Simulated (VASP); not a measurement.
# CoSi2 (Cm) in VASP: notebook

Runs on CoSi2. Level: PBE. Tasks: single point.

Program: VASP 6.6.1. These are calculated values, not measurements. Logs are shortened: lines on timing, memory, paths and dates and some standing lists are left out, and cuts for length are marked.

## Step 1: The cell of the first run

Symmetry: Cm, No. 8, monoclinic system. Conventional cell: a = 5.360 Å, b = 5.360 Å, c = 3.790 Å, α = 90.00°, β = 135.00°, γ = 90.00°. Within 2.9 Å of Co (site symmetry m) lie 8 Si at 2.15 to 2.49 Å. Within 3.0 Å of Si (site symmetry 1) lie 4 Co at 2.15 to 2.49 Å and 6 Si at 2.43 to 2.93 Å.

## Step 2: Single point, PBE (atoms displaced along a vibrational mode)

Input file INCAR:

```
ALGO = Normal ; EDIFF = 1E-6
ENCUT = 520 ; GGA = PE
ISIF = 2 ; ISMEAR = 0
LASPH = True ; LCHARG = False
LREAL = False ; LWAVE = False
NBANDS = 16 ; NELM = 100
PREC = Accurate ; SIGMA = 0.15
```

Input file KPOINTS:

```
k-points
0
Gamma
  12 12 12
```

Input file POSCAR:

```
CoSi2
1.0
    0.0000000000      2.6801763726      2.6801763726
    2.6801763726      0.0000000000      2.6801763726
    2.6801763726      2.6801763726      0.0000000000
Co Si
1 2
Direct
   -0.0156115344      0.0156115344     -0.0156115344
    0.2893257702      0.2106742298      0.2434332680
    0.7434332680      0.7565667320      0.7893257702
```

Potentials or basis: VASP PAW PBE potentials, release 64 (Co, Si).

Launch:

```console
> cat potpaw_PBE.64/Co/POTCAR potpaw_PBE.64/Si/POTCAR > POTCAR
> mpirun -np 1 vasp_std > vasp.out
```

OUTCAR:

```text
EDIFF = 1E-6
   ENCUT = 520
   GGA = PE
   ISIF = 2
   ISMEAR = 0
   LASPH = True
   LREAL = False
   NELM = 100
   PREC = Accurate

 ion  position               nearest neighbor table
   1  0.984  0.016  0.984-   3 2.15   2 2.15   2 2.30   3 2.30   2 2.36   3 2.36   3 2.49   2 2.49

   2  0.289  0.211  0.243-   1 2.15   1 2.30   1 2.36   3 2.43   1 2.49   3 2.69   3 2.69   3 2.69
                             3 2.69   3 2.93
   3  0.743  0.757  0.789-   1 2.15   1 2.30   1 2.36   2 2.43   1 2.49   2 2.69   2 2.69   2 2.69
                             2 2.69   2 2.93

  LATTYP: Found a face centered cubic cell.
 ALAT       =     5.3603527452

  Lattice vectors:

 A1 = (   0.0000000000,   2.6801763726,   2.6801763726)
 A2 = (   2.6801763726,   0.0000000000,   2.6801763726)
 A3 = (   2.6801763726,   2.6801763726,   0.0000000000)

Analysis of symmetry for initial positions (statically):
=====================================================================
 Subroutine PRICEL returns:
 Original cell was already a primitive cell.

 Routine SETGRP: Setting up the symmetry group for a
 face centered cubic supercell.

 Subroutine GETGRP returns: Found  2 space group operations
 (whereof  2 operations were pure point group operations)
 out of a pool of 48 trial point group operations.

The static configuration has the point symmetry C_1h.

Analysis of symmetry for dynamics (positions and initial velocities):
=====================================================================
 Subroutine PRICEL returns:
 Original cell was already a primitive cell.

 Routine SETGRP: Setting up the symmetry group for a
 face centered cubic supercell.

 Subroutine GETGRP returns: Found  2 space group operations
 (whereof  2 operations were pure point group operations)
 out of a pool of 48 trial point group operations.

The dynamic configuration has the point symmetry C_1h.

 Subroutine INISYM returns: Found  2 space group operations
 (whereof  2 operations are pure point group operations),
 and found     1 'primitive' translations

----------------------------------------------------------------------------------------

                                     Primitive cell

  volume of cell :      38.5053

  direct lattice vectors                    reciprocal lattice vectors
     0.000000000  2.680176373  2.680176373    -0.186554887  0.186554887  0.186554887
     2.680176373  0.000000000  2.680176373     0.186554887 -0.186554887  0.186554887
     2.680176373  2.680176373  0.000000000     0.186554887  0.186554887 -0.186554887

  length of vectors
     3.790341776  3.790341776  3.790341776     0.323122542  0.323122542  0.323122542

  position of ions in fractional coordinates (direct lattice)
     0.984388466  0.015611534  0.984388466
     0.289325770  0.210674230  0.243433268
     0.743433268  0.756566732  0.789325770

  ion indices of the primitive-cell ions
   primitive index   ion index
                 1           1
                 2           2
                 3           3

----------------------------------------------------------------------------------------

 KPOINTS: k-points

Automatic generation of k-mesh.
 Grid dimensions read from file:
 generate k-points for:   12   12   12

 Generating k-lattice:

  Cartesian coordinates                     Fractional coordinates (reciprocal lattice)
    -0.015546241  0.015546241  0.015546241     0.083333333  0.000000000  0.000000000
     0.015546241 -0.015546241  0.015546241     0.000000000  0.083333333  0.000000000
     0.015546241  0.015546241 -0.015546241     0.000000000  0.000000000  0.083333333

  Length of vectors
     0.026926879  0.026926879  0.026926879

  Shift w.r.t. Gamma in fractional coordinates (k-lattice)
     0.000000000  0.000000000  0.000000000

 Subroutine IBZKPT returns following result:
 ===========================================

 Found    476 irreducible k-points:

 Following reciprocal coordinates:
            Coordinates               Weight
  0.000000  0.000000  0.000000      1.000000
  0.083333  0.000000  0.000000      4.000000
  0.000000  0.083333  0.000000      4.000000
  0.166667  0.000000  0.000000      4.000000
  0.000000  0.166667  0.000000      4.000000
  0.250000  0.000000  0.000000      4.000000
[... 16 lines left out ...]
  0.250000  0.083333  0.000000      4.000000
  0.000000  0.250000  0.083333      4.000000
 [... further k-points ...]
   k-points           NKPTS =    476   k-points in BZ     NKDIM =    476   number of bands    NBANDS=     16
   number of dos      NEDOS =    301   number of ions     NIONS =      3
   total plane-waves  NPLWV =  21952
   dimension x,y,z NGX =    28 NGY =   28 NGZ =   28
   dimension x,y,z NGXF=    56 NGYF=   56 NGZF=   56
   ions per type =               1   2
   NGX,Y,Z   is equivalent  to a cutoff of  12.28, 12.28, 12.28 a.u.
   NGXF,Y,Z  is equivalent  to a cutoff of  24.56, 24.56, 24.56 a.u.
 SYSTEM =  unknown system
   PREC   = accura    normal or accurate (medium, high low for compatibility)
   ISTART =      0    job   : 0-new  1-cont  2-samecut
   ICHARG =      2    charge: 1-file 2-atom 10-const
   ISPIN  =      1    spin polarized calculation?
   LNONCOLLINEAR =      F non collinear calculations
   LSORBIT =      F    spin-orbit coupling
   LASPH  =      T    aspherical Exc in radial PAW
   ENCUT  =  520.0 eV  38.22 Ry    6.18 a.u.   7.05  7.05  7.05*2*pi/ulx,y,z
   NELM   =    100;   NELMIN=  2; NELMDL= -5     # of ELM steps
   EDIFF  = 0.1E-05   stopping-criterion for ELM
   LREAL  =      F    real-space projection
   EDIFFG = 0.1E-04   stopping-criterion for IOM
   NSW    =      0    number of steps for IOM
   IBRION =     -1    ionic relax: 0-MD 1-quasi-New 2-CG
   NFREE  =      0    steps in history (QN), initial steepest desc. (CG)
   ISIF   =      2    stress and relaxation
   ISYM   =      2    0-nonsym 1-usesym 2-fastsym
   POTIM  = 0.5000    time-step for ionic-motion
   TEBEG  =    0.0;   TEEND  =   0.0 temperature during run
   PSTRESS=    0.0 pullay stress
   NELECT =      17.0000    total number of electrons
   NUPDOWN=      -1.0000    fix difference up-down
   EMIN   =  10.00;   EMAX   =-10.00  energy-range for DOS
   EFERMI =   0.00;   METHOD = LEGACY
   ISMEAR =     0;   SIGMA  =   0.15  broadening in eV -4-tet -1-fermi 0-gaus
   EFERMI_NEDOS =   21; number of points for ismear=-14 and -15
   IALGO  =     38    algorithm
   IMIX   =      4    mixing-type and parameters
     AMIX     =   0.40;   BMIX     =  1.00
     AMIX_MAG =   1.60;   BMIX_MAG =  1.00
  volume/ion in A,a.u.               =      12.84        86.62
  Fermi-wavevector in a.u.,A,eV,Ry     =   1.246573  2.355682 21.142700  1.553945
  Thomas-Fermi vector in A             =   2.380744
   LORBIT       =      0    0 simple, 1 ext, 2 COOP (PROOUT), +10 PAW based schemes
   GGA     = PE    functional components
   LHFCALC =     F    Hartree Fock is set to
   AEXX    =    0.0000 exact exchange contribution
   IVDW    =     0    specifies the selected vdW correction
   LEPSILON=     F    determine dielectric tensor
   LRPA    =     F    only Hartree local field effects (RPA)
 non-spin polarized calculation
 Gauss-broadening in eV      SIGMA  =   0.15
  energy-cutoff  :      520.00
  volume of cell :       38.51
 maximum number of plane-waves:      1056
   NGX = 15   NGY = 15   NGZ = 15

 number of electron      16.9999996 magnetization

 Free energy of the ion-electron system (eV)
  ---------------------------------------------------
  ext. energy  EPLUGINS =         0.00000000
  ---------------------------------------------------
  free energy    TOTEN  =       -18.94821950 eV

  energy without entropy =      -18.93686008  energy(sigma->0) =      -18.94253979

 E-fermi :  10.1089     XC(G=0): -11.7215

 val. band max:       10.1062367577   @ k =  -0.3333  -0.1667  -0.4167
 cond. band min:      10.1163780973   @ k =   0.2500   0.1667  -0.1667
 fundamental gap:      0.0101413396
 Fermi energy:        10.1089235332

 k-point     1 :       0.0000    0.0000    0.0000
  band No.  band energies     occupation
      1      -3.0930      2.00000
      2       5.8442      2.00000
      3       5.8510      2.00000
      4       6.1519      2.00000
      5       8.0861      2.00000
      6       8.1838      2.00000
[... 8 lines left out ...]
     15      15.9343      0.00000
     16      16.5082      0.00000

 k-point     2 :       0.0833    0.0000    0.0000
  band No.  band energies     occupation
      1      -2.9868      2.00000
      2       5.6003      2.00000
      3       5.9030      2.00000
      4       6.1884      2.00000
      5       8.0448      2.00000
      6       8.1405      2.00000
[... 8 lines left out ...]
     15      15.7100      0.00000
     16      16.2885      0.00000

 k-point     3 :       0.0000    0.0833    0.0000
  band No.  band energies     occupation
      1      -2.9902      2.00000
      2       5.6854      2.00000
      3       5.8941      2.00000
      4       6.0506      2.00000
      5       8.0613      2.00000
      6       8.1624      2.00000
[... 8 lines left out ...]
     15      15.8094      0.00000
     16      16.2219      0.00000

 k-point     4 :       0.1667    0.0000    0.0000
  band No.  band energies     occupation
      1      -2.6700      2.00000
      2       4.9391      2.00000
      3       6.0582      2.00000
      4       6.2835      2.00000
      5       7.9555      2.00000
      6       8.0346      2.00000
[... 8 lines left out ...]
     15      16.0072      0.00000
     16      16.4765      0.00000
[... 324 lines left out ...]
 k-point    22 :       0.0833   -0.0833   -0.0833
  band No.  band energies     occupation
      1      -2.7091      2.00000
      2       5.1202      2.00000
      3       5.9757      2.00000
      4       6.1840      2.00000
      5       7.8800      2.00000
      6       8.1315      2.00000
[... 8 lines left out ...]
     15      16.3692      0.00000
     16      16.9079      0.00000

 k-point    23 :       0.2500    0.0833    0.0000
  band No.  band energies     occupation
      1      -2.2522      2.00000
      2       4.3457      2.00000
      3       6.1391      2.00000
      4       6.3680      2.00000
      5       7.6047      2.00000
      6       8.1472      2.00000
[... 8 lines left out ...]
     15      17.3371      0.00000
     16      17.7627      0.00000

 k-point    24 :       0.0000    0.2500    0.0833
  band No.  band energies     occupation
      1      -2.2747      2.00000
      2       4.3590      2.00000
      3       6.0215      2.00000
      4       6.1317      2.00000
      5       7.8421      2.00000
      6       8.1507      2.00000
[... 8 lines left out ...]
     15      17.3832      0.00000
     16      17.8421      0.00000

 [... further k-points ...]
[... 5 lines left out ...]
  --------------------------------------------------------------------------------------
  -------------------------------------------------------------------------------------
  Total        1.7281276      0.6367430      1.0032849      0.0000000      2.2499835      0.0000000
  in kB       71.9061905     26.4944338     41.7459878      0.0000000     93.6202514      0.0000000
  external PRESSURE =      46.7155374 kB  Pullay stress =       0.0000000 kB

 VOLUME and BASIS-vectors are now :
 -----------------------------------------------------------------------------
  energy-cutoff  :      520.00
  volume of cell :       38.51
      direct lattice vectors                 reciprocal lattice vectors
     0.000000000  2.680176373  2.680176373    -0.186554887  0.186554887  0.186554887
     2.680176373  0.000000000  2.680176373     0.186554887 -0.186554887  0.186554887
     2.680176373  2.680176373  0.000000000     0.186554887  0.186554887 -0.186554887

 POSITION                                       TOTAL-FORCE (eV/Angst)
 -----------------------------------------------------------------------------------
      2.68018      5.27667      2.68018        -0.000000      2.085997      0.910215
      1.21709      1.42789      1.34009         1.567848     -1.042998     -0.455108
      4.14326      4.10806      4.02026        -1.567848     -1.042998     -0.455108
 -----------------------------------------------------------------------------------
    total drift:                                0.000002      0.000143      0.000072

  FREE ENERGIE OF THE ION-ELECTRON SYSTEM (eV)
  ---------------------------------------------------
  free  energy   TOTEN  =       -18.9482195012 eV

  energy  without entropy=      -18.9368600809  energy(sigma->0) =      -18.94253979
```

Wall time 3.2 min (1 thread of Intel Xeon Platinum 8488C (Sapphire Rapids), shared host); peak memory 0.38 GiB.

What came out:

```
Free energy            : -18.9482 eV
Pressure               : 4.7 GPa
Largest force          : 2.276 eV/Å
Band gap on the k mesh : zero (an odd number of electrons rules out a gap without spin polarisation)
```

Forces in eV/Å, atoms in the order of the input:
```
Co   0.000  2.086  0.910
Si   1.568 -1.043 -0.455
Si  -1.568 -1.043 -0.455
```

Levels at points of the mesh, in eV from the Fermi level:
```csv
k point,band 6,band 7,band 8,band 9,band 10,band 11,band 12,band 13
"(0.00, 0.00, 0.00)",-1.93,0.60,2.57,2.96,2.97,3.50,3.74,3.83
"(0.50, 0.00, 0.00)",-2.01,-1.75,-1.09,-0.13,2.46,3.42,3.89,4.24
"(0.00, 0.50, 0.00)",-1.77,-1.57,-0.73,0.39,2.11,2.99,3.73,4.18
"(0.50, 0.50, 0.00)",-2.37,-2.08,-1.71,-1.37,1.47,2.75,8.50,9.59
"(0.00, 0.50, 0.50)",-2.24,-1.88,-1.83,-1.44,1.43,2.86,8.55,9.35
"(0.50, 0.00, 0.50)",-2.36,-1.92,-1.64,-1.40,1.45,2.73,8.61,9.59
```

Caveat: the cell differs from its parent crystal (atoms displaced along a vibrational mode); the cell stands under pressure; the run has no spin polarisation; forces of over 1 eV/Å act on the atoms, so gaps and moduli don't describe the material at rest.

## Step 3: Single point, PBE (atoms displaced along a vibrational mode)

Input file INCAR:

```
SYSTEM = CoSi2
PREC     = Accurate       ! precision mode
ENCUT    = 520            ! plane-wave cutoff, eV
EDIFF    = 1E-6           ! SCF threshold, eV
ISMEAR   = 0              ! smearing method
SIGMA    = 0.15           ! smearing width, eV
LREAL    = .False.        ! projectors in reciprocal space
LASPH    = .True.         ! aspherical terms in the spheres
NELM     = 80             ! most SCF steps
ALGO     = Normal         ! electronic algorithm
ISIF     = 2              ! what is computed and relaxed
LWAVE    = .False.        ! write WAVECAR
LCHARG   = .False.        ! write CHGCAR
GGA      = PE             ! functional
NBANDS   = 16             ! bands
```

Input file KPOINTS:

```
regular mesh
0
Gamma
  12 12 12
  0 0 0
```

Input file POSCAR:

```
CoSi2
1.0
    0.0000000000      2.6801763726      2.6801763726
    2.6801763726      0.0000000000      2.6801763726
    2.6801763726      2.6801763726      0.0000000000
Co Si
1 2
Direct
   -0.0156115344      0.0156115344     -0.0156115344
    0.2969745205      0.2030254795      0.2357845176
    0.7357845176      0.7642154824      0.7969745205
```

Potentials or basis: VASP PAW PBE potentials, release 64 (Co, Si).

Launch:

```console
> cat potpaw_PBE.64/Co/POTCAR potpaw_PBE.64/Si/POTCAR > POTCAR
> mpirun -np 1 vasp_std > vasp.out
```

Run time: 3.6 min. Hardware: 1 thread of Intel Xeon Platinum 8259CL at 2.50GHz (Skylake/Cascade Lake), shared host; peak memory 0.39 GiB.

Results (log left out):

```yaml
Free_energy: -18.7908 eV
Pressure: 6.7 GPa
Largest_force: 2.615 eV/Å
Band_gap_on_the_k_mesh: zero (an odd number of electrons rules out a gap without spin polarisation)
```

Forces in eV/Å, atoms in the order of the input:
```
Co   0.000  2.170  1.219
Si   2.300 -1.085 -0.609
Si  -2.300 -1.085 -0.609
```

Stress tensor (GPa, compression positive):
```
11.13  0.00  0.00
 0.00  3.71 12.50
 0.00 12.50  5.39
```

Levels at points of the mesh, in eV from the Fermi level:
| k point | band 5 | band 6 | band 7 | band 8 | band 9 | band 10 | band 11 | band 12 | band 13 | band 14 |
| --- | --- | --- | --- | --- | --- | --- | --- | --- | --- | --- |
| (0.00, 0.00, 0.00) | -2.07 | -1.89 | 0.59 | 2.30 | 2.72 | 2.99 | 3.52 | 3.55 | 3.87 | 5.64 |
| (0.50, 0.00, 0.00) | -2.77 | -2.09 | -1.78 | -1.28 | -0.03 | 2.44 | 3.39 | 4.00 | 4.24 | 10.33 |
| (0.00, 0.50, 0.00) | -1.98 | -1.81 | -1.52 | -0.83 | 0.66 | 1.96 | 2.86 | 3.78 | 4.14 | 9.57 |
| (0.50, 0.50, 0.00) | -3.60 | -2.56 | -2.10 | -1.69 | -1.34 | 1.45 | 2.65 | 8.52 | 9.67 | 9.84 |
| (0.00, 0.50, 0.50) | -3.72 | -2.32 | -1.88 | -1.78 | -1.48 | 1.37 | 2.85 | 8.61 | 9.32 | 9.83 |
| (0.50, 0.00, 0.50) | -3.64 | -2.56 | -1.93 | -1.62 | -1.37 | 1.42 | 2.64 | 8.62 | 9.68 | 9.81 |

Caveat: the cell differs from its parent crystal (atoms displaced along a vibrational mode); the cell stands under pressure; the run has no spin polarisation; forces of over 1 eV/Å act on the atoms, so gaps and moduli don't describe the material at rest. Spin polarisation is off, so any magnetic state and its effect on volume and gap are missing.
